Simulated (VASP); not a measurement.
# SnO3 (Fm-3m) in VASP: single point with PBE

Aim: the single point of SnO3 with PBE.

All numbers are computed with VASP 6.6.1; they aren't measurements. Logs are shortened: lines on timing, memory, paths and dates and some standing lists are left out, and cuts for length are marked.

## (1) The cell of the first run

The structure is cubic, space group Fm-3m (No. 225). The conventional cell has a = 5.399 Å, b = 5.399 Å, c = 5.399 Å, α = 90.00°, β = 90.00°, γ = 90.00°. Sn (site symmetry m-3m) has 14 O at 2.34 to 2.70 Å within 3.1 Å. Within 3.1 Å of O (site symmetry m-3m) lie 8 O at 2.34 Å and 6 Sn at 2.70 Å. Within 3.1 Å of O (site symmetry -43m) lie 4 Sn at 2.34 Å and 10 O at 2.34 to 2.70 Å.

The cell was generated, and may not be a known phase.

## (2) Single point, PBE

INCAR reads:

```
PREC = Accurate
ENCUT = 600
EDIFF = 1E-6
ISMEAR = 0
SIGMA = 0.2
LREAL = F
LASPH = T
NELM = 120
ALGO = Normal
ISIF = 2
LWAVE = F
LCHARG = F
GGA = PE
NBANDS = 24
GGA_COMPAT = F
```

KPOINTS reads:

```
Automatic mesh
0
Gamma
  5 5 5
```

POSCAR reads:

```
SnO3
1.0
    0.0000000000      2.6996518290      2.6996518290
    2.6996518290      0.0000000000      2.6996518290
    2.6996518290      2.6996518290      0.0000000000
Sn O
1 3
Direct
    0.0000000000      0.0000000000      0.0000000000
    0.5000000000      0.5000000000      0.5000000000
    0.7500000000      0.7500000000      0.7500000000
    0.2500000000      0.2500000000      0.2500000000
```

Potentials or basis: VASP PAW PBE potentials, release 64 (Sn_d, O).

Command:

```
$ cat potpaw_PBE.64/Sn_d/POTCAR potpaw_PBE.64/O/POTCAR > POTCAR
$ mpirun -np 1 vasp_std > vasp.out
```

OUTCAR:

```text
PREC = Accurate
   ENCUT = 600
   EDIFF = 1E-6
   ISMEAR = 0
   LREAL = F
   LASPH = T
   NELM = 120
   ISIF = 2
   GGA = PE

 ion  position               nearest neighbor table
   1  0.000  0.000  0.000-   3 2.34   3 2.34   3 2.34   3 2.34   4 2.34   4 2.34   4 2.34   4 2.34
                             2 2.70   2 2.70   2 2.70   2 2.70   2 2.70   2 2.70
   2  0.500  0.500  0.500-   1 2.70   1 2.70   1 2.70   1 2.70   1 2.70   1 2.70
   3  0.750  0.750  0.750-   1 2.34   1 2.34   1 2.34   1 2.34
   4  0.250  0.250  0.250-   1 2.34   1 2.34   1 2.34   1 2.34

  LATTYP: Found a face centered cubic cell.
 ALAT       =     5.3993036580

  Lattice vectors:

 A1 = (   0.0000000000,   2.6996518290,   2.6996518290)
 A2 = (   2.6996518290,   0.0000000000,   2.6996518290)
 A3 = (   2.6996518290,   2.6996518290,   0.0000000000)

Analysis of symmetry for initial positions (statically):
=====================================================================
 Subroutine PRICEL returns:
 Original cell was already a primitive cell.

 Routine SETGRP: Setting up the symmetry group for a
 face centered cubic supercell.

 Subroutine GETGRP returns: Found 48 space group operations
 (whereof 48 operations were pure point group operations)
 out of a pool of 48 trial point group operations.

The static configuration has the point symmetry O_h .

Analysis of symmetry for dynamics (positions and initial velocities):
=====================================================================
 Subroutine PRICEL returns:
 Original cell was already a primitive cell.

 Routine SETGRP: Setting up the symmetry group for a
 face centered cubic supercell.

 Subroutine GETGRP returns: Found 48 space group operations
 (whereof 48 operations were pure point group operations)
 out of a pool of 48 trial point group operations.

The dynamic configuration has the point symmetry O_h .

 Subroutine INISYM returns: Found 48 space group operations
 (whereof 48 operations are pure point group operations),
 and found     1 'primitive' translations

----------------------------------------------------------------------------------------

                                     Primitive cell

  volume of cell :      39.3508

  direct lattice vectors                    reciprocal lattice vectors
     0.000000000  2.699651829  2.699651829    -0.185209068  0.185209068  0.185209068
     2.699651829  0.000000000  2.699651829     0.185209068 -0.185209068  0.185209068
     2.699651829  2.699651829  0.000000000     0.185209068  0.185209068 -0.185209068

  length of vectors
     3.817884230  3.817884230  3.817884230     0.320791516  0.320791516  0.320791516

  position of ions in fractional coordinates (direct lattice)
     0.000000000  0.000000000  0.000000000
     0.500000000  0.500000000  0.500000000
     0.750000000  0.750000000  0.750000000
     0.250000000  0.250000000  0.250000000

  ion indices of the primitive-cell ions
   primitive index   ion index
                 1           1
                 2           2
                 3           3
                 4           4

----------------------------------------------------------------------------------------

 KPOINTS: Automatic mesh

Automatic generation of k-mesh.
 Grid dimensions read from file:
 generate k-points for:    5    5    5

 Generating k-lattice:

  Cartesian coordinates                     Fractional coordinates (reciprocal lattice)
    -0.037041814  0.037041814  0.037041814     0.200000000  0.000000000  0.000000000
     0.037041814 -0.037041814  0.037041814     0.000000000  0.200000000  0.000000000
     0.037041814  0.037041814 -0.037041814     0.000000000  0.000000000  0.200000000

  Length of vectors
     0.064158303  0.064158303  0.064158303

  Shift w.r.t. Gamma in fractional coordinates (k-lattice)
     0.000000000  0.000000000  0.000000000

 Subroutine IBZKPT returns following result:
 ===========================================

 Found     10 irreducible k-points:

 Following reciprocal coordinates:
            Coordinates               Weight
  0.000000  0.000000  0.000000      1.000000
  0.200000  0.000000  0.000000      8.000000
  0.400000  0.000000  0.000000      8.000000
  0.200000  0.200000  0.000000      6.000000
  0.400000  0.200000  0.000000     24.000000
 -0.400000  0.200000  0.000000     24.000000
 -0.200000  0.200000  0.000000     12.000000
  0.400000  0.400000  0.000000      6.000000
 -0.400000  0.400000  0.000000     12.000000
 -0.400000  0.400000  0.200000     24.000000
   k-points           NKPTS =     10   k-points in BZ     NKDIM =     10   number of bands    NBANDS=     24
   number of dos      NEDOS =    301   number of ions     NIONS =      4
   total plane-waves  NPLWV =  32768
   dimension x,y,z NGX =    32 NGY =   32 NGZ =   32
   dimension x,y,z NGXF=    64 NGYF=   64 NGZF=   64
   ions per type =               1   3
   NGX,Y,Z   is equivalent  to a cutoff of  13.93, 13.93, 13.93 a.u.
   NGXF,Y,Z  is equivalent  to a cutoff of  27.87, 27.87, 27.87 a.u.
 SYSTEM =  unknown system
   PREC   = accura    normal or accurate (medium, high low for compatibility)
   ISTART =      0    job   : 0-new  1-cont  2-samecut
   ICHARG =      2    charge: 1-file 2-atom 10-const
   ISPIN  =      1    spin polarized calculation?
   LNONCOLLINEAR =      F non collinear calculations
   LSORBIT =      F    spin-orbit coupling
   LASPH  =      T    aspherical Exc in radial PAW
   ENCUT  =  600.0 eV  44.10 Ry    6.64 a.u.   7.63  7.63  7.63*2*pi/ulx,y,z
   NELM   =    120;   NELMIN=  2; NELMDL= -5     # of ELM steps
   EDIFF  = 0.1E-05   stopping-criterion for ELM
   LREAL  =      F    real-space projection
   EDIFFG = 0.1E-04   stopping-criterion for IOM
   NSW    =      0    number of steps for IOM
   IBRION =     -1    ionic relax: 0-MD 1-quasi-New 2-CG
   NFREE  =      0    steps in history (QN), initial steepest desc. (CG)
   ISIF   =      2    stress and relaxation
   ISYM   =      2    0-nonsym 1-usesym 2-fastsym
   POTIM  = 0.5000    time-step for ionic-motion
   TEBEG  =    0.0;   TEEND  =   0.0 temperature during run
   PSTRESS=    0.0 pullay stress
   NELECT =      32.0000    total number of electrons
   NUPDOWN=      -1.0000    fix difference up-down
   EMIN   =  10.00;   EMAX   =-10.00  energy-range for DOS
   EFERMI =   0.00;   METHOD = LEGACY
   ISMEAR =     0;   SIGMA  =   0.20  broadening in eV -4-tet -1-fermi 0-gaus
   EFERMI_NEDOS =   21; number of points for ismear=-14 and -15
   IALGO  =     38    algorithm
   IMIX   =      4    mixing-type and parameters
     AMIX     =   0.40;   BMIX     =  1.00
     AMIX_MAG =   1.60;   BMIX_MAG =  1.00
  volume/ion in A,a.u.               =       9.84        66.39
  Fermi-wavevector in a.u.,A,eV,Ry     =   1.528060  2.887615 31.769159  2.334967
  Thomas-Fermi vector in A             =   2.635871
   LORBIT       =      0    0 simple, 1 ext, 2 COOP (PROOUT), +10 PAW based schemes
   GGA     = PE    functional components
   LHFCALC =     F    Hartree Fock is set to
   AEXX    =    0.0000 exact exchange contribution
   IVDW    =     0    specifies the selected vdW correction
   LEPSILON=     F    determine dielectric tensor
   LRPA    =     F    only Hartree local field effects (RPA)
 non-spin polarized calculation
 Gauss-broadening in eV      SIGMA  =   0.20
  energy-cutoff  :      600.00
  volume of cell :       39.35
 maximum number of plane-waves:      1363
   NGX = 15   NGY = 15   NGZ = 15

 number of electron      31.9999998 magnetization

 Free energy of the ion-electron system (eV)
  ---------------------------------------------------
  ext. energy  EPLUGINS =         0.00000000
  ---------------------------------------------------
  free energy    TOTEN  =       -18.49254979 eV

  energy without entropy =      -18.37719373  energy(sigma->0) =      -18.43487176

 E-fermi :   7.3081     XC(G=0): -12.3959

 val. band max:        7.2443728091   @ k =   0.4000   0.2000   0.0000
 cond. band min:       7.3335135606   @ k =   0.4000   0.0000   0.0000
 fundamental gap:      0.0891407515
 Fermi energy:         7.3080785688

 k-point     1 :       0.0000    0.0000    0.0000
  band No.  band energies     occupation
      1     -13.5940      2.00000
      2     -13.5940      2.00000
      3     -13.5940      2.00000
      4     -13.5178      2.00000
      5     -13.5178      2.00000
      6     -12.6823      2.00000
[... 16 lines left out ...]
     23      20.3918      0.00000
     24      26.9707      0.00000

 k-point     2 :       0.2000    0.0000    0.0000
  band No.  band energies     occupation
      1     -13.6712      2.00000
      2     -13.5815      2.00000
      3     -13.5815      2.00000
      4     -13.5186      2.00000
      5     -13.5186      2.00000
      6     -12.3021      2.00000
[... 16 lines left out ...]
     23      21.7216      0.00000
     24      26.2644      0.00000

 k-point     3 :       0.4000    0.0000    0.0000
  band No.  band energies     occupation
      1     -13.8055      2.00000
      2     -13.5741      2.00000
      3     -13.5741      2.00000
      4     -13.5067      2.00000
      5     -13.5067      2.00000
      6     -11.3053      2.00000
[... 16 lines left out ...]
     23      24.1821      0.00000
     24      25.9524      0.00000

 k-point     4 :       0.2000    0.2000    0.0000
  band No.  band energies     occupation
      1     -13.6994      2.00000
      2     -13.5667      2.00000
      3     -13.5667      2.00000
      4     -13.5451      2.00000
      5     -13.5096      2.00000
      6     -12.1896      2.00000
[... 16 lines left out ...]
     23      22.5705      0.00000
     24      25.2203      0.00000

 k-point     5 :       0.4000    0.2000    0.0000
  band No.  band energies     occupation
      1     -13.7777      2.00000
      2     -13.5894      2.00000
      3     -13.5641      2.00000
      4     -13.5514      2.00000
      5     -13.5015      2.00000
      6     -11.3747      2.00000
[... 16 lines left out ...]
     23      23.8044      0.00000
     24      24.2747      0.00000

 k-point     6 :      -0.4000    0.2000    0.0000
  band No.  band energies     occupation
      1     -13.7776      2.00000
      2     -13.6385      2.00000
      3     -13.5523      2.00000
      4     -13.5518      2.00000
      5     -13.5102      2.00000
      6     -10.6632      2.00000
[... 16 lines left out ...]
     23      24.6930      0.00000
     24      25.1606      0.00000

 k-point     7 :      -0.2000    0.2000    0.0000
  band No.  band energies     occupation
      1     -13.7144      2.00000
      2     -13.6213      2.00000
      3     -13.5635      2.00000
      4     -13.5282      2.00000
      5     -13.5276      2.00000
      6     -11.6821      2.00000
[... 16 lines left out ...]
     23      23.8810      0.00000
     24      25.7279      0.00000

 k-point     8 :       0.4000    0.4000    0.0000
  band No.  band energies     occupation
      1     -13.8649      2.00000
      2     -13.6157      2.00000
      3     -13.5204      2.00000
      4     -13.5204      2.00000
      5     -13.4963      2.00000
      6     -10.9655      2.00000
[... 16 lines left out ...]
     23      22.7209      0.00000
     24      23.3102      0.00000

 k-point     9 :      -0.4000    0.4000    0.0000
  band No.  band energies     occupation
      1     -13.8389      2.00000
      2     -13.6088      2.00000
      3     -13.5901      2.00000
      4     -13.5192      2.00000
      5     -13.5036      2.00000
      6     -10.3132      2.00000
[... 16 lines left out ...]
     23      23.2709      0.00000
     24      23.8386      0.00000

 k-point    10 :      -0.4000    0.4000    0.2000
  band No.  band energies     occupation
      1     -13.7717      2.00000
      2     -13.6644      2.00000
      3     -13.5874      2.00000
      4     -13.5218      2.00000
      5     -13.5115      2.00000
      6     -10.4964      2.00000
[... 16 lines left out ...]
     23      23.8491      0.00000
     24      24.0752      0.00000

------------------------ aborting loop because EDIFF is reached ----------------------------------------

  FORCE on cell =-STRESS in cart. coord.  units (eV):
  Direction    XX          YY          ZZ          XY          YZ          ZX
  --------------------------------------------------------------------------------------
  -------------------------------------------------------------------------------------
  Total        0.0081452      0.0081452      0.0081452     -0.0000000      0.0000000      0.0000000
  in kB        0.3316358      0.3316358      0.3316358     -0.0000000      0.0000000      0.0000000
  external PRESSURE =       0.3316358 kB  Pullay stress =       0.0000000 kB

 VOLUME and BASIS-vectors are now :
 -----------------------------------------------------------------------------
  energy-cutoff  :      600.00
  volume of cell :       39.35
      direct lattice vectors                 reciprocal lattice vectors
     0.000000000  2.699651829  2.699651829    -0.185209068  0.185209068  0.185209068
     2.699651829  0.000000000  2.699651829     0.185209068 -0.185209068  0.185209068
     2.699651829  2.699651829  0.000000000     0.185209068  0.185209068 -0.185209068

 POSITION                                       TOTAL-FORCE (eV/Angst)
 -----------------------------------------------------------------------------------
      0.00000      0.00000      0.00000         0.000000      0.000000      0.000000
      2.69965      2.69965      2.69965         0.000000      0.000000      0.000000
      4.04948      4.04948      4.04948         0.000000      0.000000     -0.000000
      1.34983      1.34983      1.34983        -0.000000     -0.000000      0.000000
 -----------------------------------------------------------------------------------
    total drift:                                0.000000     -0.000000      0.000000

  FREE ENERGIE OF THE ION-ELECTRON SYSTEM (eV)
  ---------------------------------------------------
  free  energy   TOTEN  =       -18.4925497935 eV

  energy  without entropy=      -18.3771937330  energy(sigma->0) =      -18.43487176
```

Wall time 17 s (1 thread of Intel Xeon Platinum 8375C at 2.90GHz (Ice Lake), shared host); peak memory 0.17 GiB.

What came out:

```
Free energy            : -18.4925 eV
Pressure               : 0.0 GPa
Band gap on the k mesh : zero (bands 16 and 17 overlap by 1.45 eV)
```

Caveat: the k points lie up to 0.40 Å⁻¹ apart, too coarse for converged energies and pressures of a metal; spin-orbit coupling is left out, which moves the levels of the heavy elements.

The gap in the log of VASP goes by the Fermi energy; the results here count the filled bands.